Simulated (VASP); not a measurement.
# SnSe (Fm-3m) in VASP: G0W0 quasiparticle levels with LDA

Aim: the G0W0 quasiparticle levels of SnSe with LDA.

Everything below comes from runs of VASP 6.6.1. Logs are shortened: lines on timing, memory, paths and dates and some standing lists are left out, and cuts for length are marked.

**1. The cell of the first run**

It takes space group Fm-3m (No. 225, cubic). The conventional cell has a = 6.020 Å, b = 6.020 Å, c = 6.020 Å, α = 90.00°, β = 90.00°, γ = 90.00°. Within 4.0 Å of Sn (site symmetry m-3m) lie 6 Se at 3.01 Å. Within 4.0 Å of Se (site symmetry m-3m) lie 6 Sn at 3.01 Å.

**2. G0W0 quasiparticle levels, LDA**

The input, POSCAR:

```
SnSe
1.0
    0.0000000000      3.0100000000      3.0100000000
    3.0100000000      0.0000000000      3.0100000000
    3.0100000000      3.0100000000      0.0000000000
Sn Se
1 1
Direct
    0.0000000000      0.0000000000      0.0000000000
    0.5000000000      0.5000000000      0.5000000000
```

The input, INCAR.step1:

```
ALGO = Normal ; EDIFF = 1E-8
ENCUT = 500 ; ISMEAR = 0
LASPH = True ; LCHARG = False
LREAL = False ; LWAVE = True
NELM = 80 ; PREC = Accurate
SIGMA = 0.01
```

The input, INCAR.step2:

```
ALGO = Exact ; EDIFF = 1E-8
ENCUT = 500 ; ISMEAR = 0
ISTART = 1 ; LASPH = True
LCHARG = False ; LOPTICS = True
LREAL = False ; LWAVE = True
NBANDS = 70 ; NELM = 1
PREC = Accurate ; SIGMA = 0.01
```

The input, INCAR.step3:

```
ALGO = EVGW0 ; EDIFF = 1E-8
ENCUT = 500 ; ENCUTGW = 100.0
ISMEAR = 0 ; ISTART = 1
LASPH = True ; LCHARG = False
LREAL = False ; LWAVE = False
NBANDS = 70 ; NBANDSGW = 18
NELMGW = 1 ; NOMEGA = 96
OMEGAMAX = 30 ; PREC = Accurate
PRECFOCK = Fast ; SIGMA = 0.01
```

The input, KPOINTS:

```
k-points
0
Gamma
  4 4 4
```

Potentials or basis: VASP PAW LDA potentials, release 64 (Sn_d_GW, Se_GW).

Command:

```sh
cat potpaw_LDA.64/Sn_d_GW/POTCAR potpaw_LDA.64/Se_GW/POTCAR > POTCAR
cp INCAR.step1 INCAR
mpirun -np 1 vasp_std > vasp.out
cp INCAR.step2 INCAR
mpirun -np 1 vasp_std > vasp.out
cp INCAR.step3 INCAR
mpirun -np 1 vasp_std > vasp.out
```

OUTCAR:

```text
EDIFF = 1E-8
   ENCUT = 500
   ENCUTGW = 100.0
   ISMEAR = 0
   ISTART = 1
   LASPH = True
   LREAL = False
   NELMGW = 1
   PREC = Accurate
   PRECFOCK = Fast

 ion  position               nearest neighbor table
   1  0.000  0.000  0.000-
   2  0.500  0.500  0.500-

  LATTYP: Found a face centered cubic cell.
 ALAT       =     6.0200000000

  Lattice vectors:

 A1 = (   0.0000000000,   3.0100000000,   3.0100000000)
 A2 = (   3.0100000000,   0.0000000000,   3.0100000000)
 A3 = (   3.0100000000,   3.0100000000,   0.0000000000)

Analysis of symmetry for initial positions (statically):
=====================================================================
 Subroutine PRICEL returns:
 Original cell was already a primitive cell.

 Routine SETGRP: Setting up the symmetry group for a
 face centered cubic supercell.

 Subroutine GETGRP returns: Found 48 space group operations
 (whereof 48 operations were pure point group operations)
 out of a pool of 48 trial point group operations.

The static configuration has the point symmetry O_h .

Analysis of symmetry for dynamics (positions and initial velocities):
=====================================================================
 Subroutine PRICEL returns:
 Original cell was already a primitive cell.

 Routine SETGRP: Setting up the symmetry group for a
 face centered cubic supercell.

 Subroutine GETGRP returns: Found 48 space group operations
 (whereof 48 operations were pure point group operations)
 out of a pool of 48 trial point group operations.

The dynamic configuration has the point symmetry O_h .

 Subroutine INISYM returns: Found 48 space group operations
 (whereof 48 operations are pure point group operations),
 and found     1 'primitive' translations

----------------------------------------------------------------------------------------

                                     Primitive cell

  volume of cell :      54.5418

  direct lattice vectors                    reciprocal lattice vectors
     0.000000000  3.010000000  3.010000000    -0.166112957  0.166112957  0.166112957
     3.010000000  0.000000000  3.010000000     0.166112957 -0.166112957  0.166112957
     3.010000000  3.010000000  0.000000000     0.166112957  0.166112957 -0.166112957
[... 43 lines left out ...]
  0.500000  0.000000  0.000000      4.000000
  0.250000  0.250000  0.000000      6.000000
  0.500000  0.250000  0.000000     24.000000
 -0.250000  0.250000  0.000000     12.000000
  0.500000  0.500000  0.000000      3.000000
 -0.250000  0.500000  0.250000      6.000000
   k-points           NKPTS =      8   k-points in BZ     NKDIM =     64   number of bands    NBANDS=     70
   number of dos      NEDOS =    301   number of ions     NIONS =      2
   total plane-waves  NPLWV =  32768
   dimension x,y,z NGX =    32 NGY =   32 NGZ =   32
   dimension x,y,z NGXF=    64 NGYF=   64 NGZF=   64
   ions per type =               1   1
   NGX,Y,Z   is equivalent  to a cutoff of  12.50, 12.50, 12.50 a.u.
   NGXF,Y,Z  is equivalent  to a cutoff of  24.99, 24.99, 24.99 a.u.
 SYSTEM =  unknown system
   PREC   = accura    normal or accurate (medium, high low for compatibility)
   ISTART =      1    job   : 0-new  1-cont  2-samecut
   ICHARG =      0    charge: 1-file 2-atom 10-const
   ISPIN  =      1    spin polarized calculation?
   LNONCOLLINEAR =      F non collinear calculations
   LSORBIT =      F    spin-orbit coupling
   LASPH  =      T    aspherical Exc in radial PAW
   ENCUT  =  500.0 eV  36.75 Ry    6.06 a.u.   7.76  7.76  7.76*2*pi/ulx,y,z
   NELM   =     60;   NELMIN=  2; NELMDL=  0     # of ELM steps
   EDIFF  = 0.1E-07   stopping-criterion for ELM
   LREAL  =      F    real-space projection
   EDIFFG = 0.1E-06   stopping-criterion for IOM
   NSW    =      0    number of steps for IOM
   IBRION =     -1    ionic relax: 0-MD 1-quasi-New 2-CG
   NFREE  =      0    steps in history (QN), initial steepest desc. (CG)
   ISIF   =      0    stress and relaxation
   ISYM   =      3    0-nonsym 1-usesym 2-fastsym
   POTIM  = 0.5000    time-step for ionic-motion
   TEBEG  =    0.0;   TEEND  =   0.0 temperature during run
   PSTRESS=    0.0 pullay stress
   NELECT =      20.0000    total number of electrons
   NUPDOWN=      -1.0000    fix difference up-down
   EMIN   =  10.00;   EMAX   =-10.00  energy-range for DOS
   EFERMI =   0.00;   METHOD = LEGACY
   ISMEAR =     0;   SIGMA  =   0.01  broadening in eV -4-tet -1-fermi 0-gaus
   EFERMI_NEDOS =   21; number of points for ismear=-14 and -15
   IALGO  =     38    algorithm
   IMIX   =      4    mixing-type and parameters
     AMIX     =   0.40;   BMIX     =  1.00
     AMIX_MAG =   1.60;   BMIX_MAG =  1.00
  volume/ion in A,a.u.               =      27.27       184.03
  Fermi-wavevector in a.u.,A,eV,Ry     =   1.171768  2.214321 18.681350  1.373040
  Thomas-Fermi vector in A             =   2.308207
   LORBIT       =      0    0 simple, 1 ext, 2 COOP (PROOUT), +10 PAW based schemes
   GGA     = CA    functional components
   LHFCALC =     T    Hartree Fock is set to
   PRECFOCK=fast      Normal, Fast or Accurate (Low or Medium for compatibility)
   ENCUT4O =  -1.0   cutoff for four orbital integrals eV
   NKREDX  =     1    reduce k-point grid by
   NKREDY  =     1    reduce k-point grid by
   NKREDZ  =     1    reduce k-point grid by
   AEXX    =    1.0000 exact exchange contribution
   HFSCREEN=    0.0000 screening length (either q_TF or 0.3 A-1)
   HFSCREENC=   0.0000 screening length for correlation (either q_TF or 0.3 A-1)
   ENCUTFOCK=  -1.0 apply spherical cutoff to Coloumb kernel
   IVDW    =     0    specifies the selected vdW correction
   LEPSILON=     F    determine dielectric tensor
   LRPA    =     F    only Hartree local field effects (RPA)
   LRPAFORCE           =     F    calculate RPA forces
   ENCUTGW             = 100.0    cutoff for response function in eV
   ENCUTGWSOFT         =  80.0    soft cutoff for Coulomb kernel in GW response function in eV
   ENCUTLF             =  -1.0    cutoff for local field effects
   NELMGW              =     1    number of iterations in solving QP/BSE equation
   NELMHF              =     1    number of iterations in the inner HF iteration
   NKREDLFX            =     1    NKREDLFY  =   1   NKREDLFZ  =   1
 non-spin polarized calculation
 Gauss-broadening in eV      SIGMA  =   0.01
  energy-cutoff  :      500.00
  volume of cell :       54.54
 maximum number of plane-waves:      1411
 NGX is ok and might be reduce to    32
   NGX = 15   NGY = 15   NGZ = 15
 maximum number of plane-waves:       137
 NGX is ok and might be reduce to    14

 QP shifts <psi_nk| G(iteration)W_0 |psi_nk>: iteration 1
 for sc-GW calculations column KS-energies equals QP-energies in previous step
 and V_xc(KS)=  KS-energies - (<T + V_ion + V_H > + <T+V_H+V_ion>^1  + <V_x>^1)

 k-point   1 :       0.0000    0.0000    0.0000
  band No.  KS-energies  QP-energies   sigma(KS)   V_xc(KS)     V^pw_x(r,r')   Z            occupation Imag(sigma)

      1     -17.2894     -19.5147     -20.8457     -17.4675     -27.0554       0.6587       2.0000       1.0404
      2     -17.2894     -19.5147     -20.8457     -17.4675     -27.0554       0.6587       2.0000       1.0404
      3     -17.2855     -19.4690     -20.7941     -17.4497     -26.9989       0.6529       2.0000       0.9713
      4     -17.2855     -19.4690     -20.7941     -17.4497     -26.9989       0.6529       2.0000       0.9713
      5     -17.2855     -19.4690     -20.7941     -17.4497     -26.9989       0.6529       2.0000       0.9713
      6      -9.6757      -9.4034     -11.7760     -12.2313     -19.3671       0.5981       2.0000       1.2803
[... 151 lines left out ...]
      4     -17.2801     -19.4806     -20.7992     -17.4554     -27.0040       0.6581       2.0000       0.9890
      5     -17.2675     -19.4864     -20.8201     -17.4724     -27.0193       0.6628       2.0000       0.9992
      6      -8.4470      -8.1894     -12.6987     -13.1111     -19.7150       0.6248       2.0000       0.9913
[... 10 lines left out ...]
     17      17.0298      17.3177      -9.2962      -9.6881      -3.5184       0.7345       0.0000      -0.6900
     18      17.1672      17.8063      -9.8580     -10.6736      -4.1666       0.7836       0.0000      -0.8320
```

OUTCAR.step1:

```text
EDIFF = 1E-8
   ENCUT = 500
   ISMEAR = 0
   LASPH = True
   LREAL = False
[... 338 lines left out ...]
      0.00000      0.00000      0.00000        -0.000000     -0.000000      0.000000
      3.01000      3.01000      3.01000         0.000000      0.000000     -0.000000
 -----------------------------------------------------------------------------------
    total drift:                                0.000000     -0.000000     -0.000000

  FREE ENERGIE OF THE ION-ELECTRON SYSTEM (eV)
  ---------------------------------------------------
  free  energy   TOTEN  =        -9.5338498199 eV

  energy  without entropy=       -9.5338498199  energy(sigma->0) =       -9.53384982
```

OUTCAR.step2:

```text
EDIFF = 1E-8
   ENCUT = 500
   ISMEAR = 0
   ISTART = 1
[... 736 lines left out ...]
  --------------------------------------------------------------------------------------------------------------
     0.00000    24.94188    24.94188    24.94188    -0.00000    -0.00000    -0.00000
     0.89732     7.21476     7.21476     7.21476    -0.00000    -0.00000     0.00000
     1.79463    25.08182    25.08182    25.08182    -0.00000    -0.00000     0.00000
     2.69195    -6.89134    -6.89134    -6.89134     0.00000     0.00000    -0.00000
     3.58927    -4.66250    -4.66250    -4.66250     0.00000    -0.00000    -0.00000
     4.48658    -4.58218    -4.58218    -4.58218     0.00000     0.00000    -0.00000
[... 92 lines left out ...]
    87.93706     0.91019     0.91019     0.91019     0.00000     0.00000    -0.00000
    88.83437     0.91298     0.91298     0.91298     0.00000     0.00000    -0.00000
```

It took 3.3 min on 1 thread of Intel Xeon 8259CL, shared host; peak memory 0.61 GiB.

Results:

- Quasiparticle gap: 0.73 eV
- Least direct quasiparticle gap: 0.73 eV
- Band gap of the starting levels on the mesh: 0.61 eV
- Least direct gap of the starting levels on the mesh: 0.61 eV

Caveat: the k points lie up to 0.45 Å⁻¹ apart; bands, screening cutoff and mesh are small and nothing is extrapolated, so the quasiparticle values aren't converged; spin-orbit coupling is left out, which moves the levels of the heavy elements.
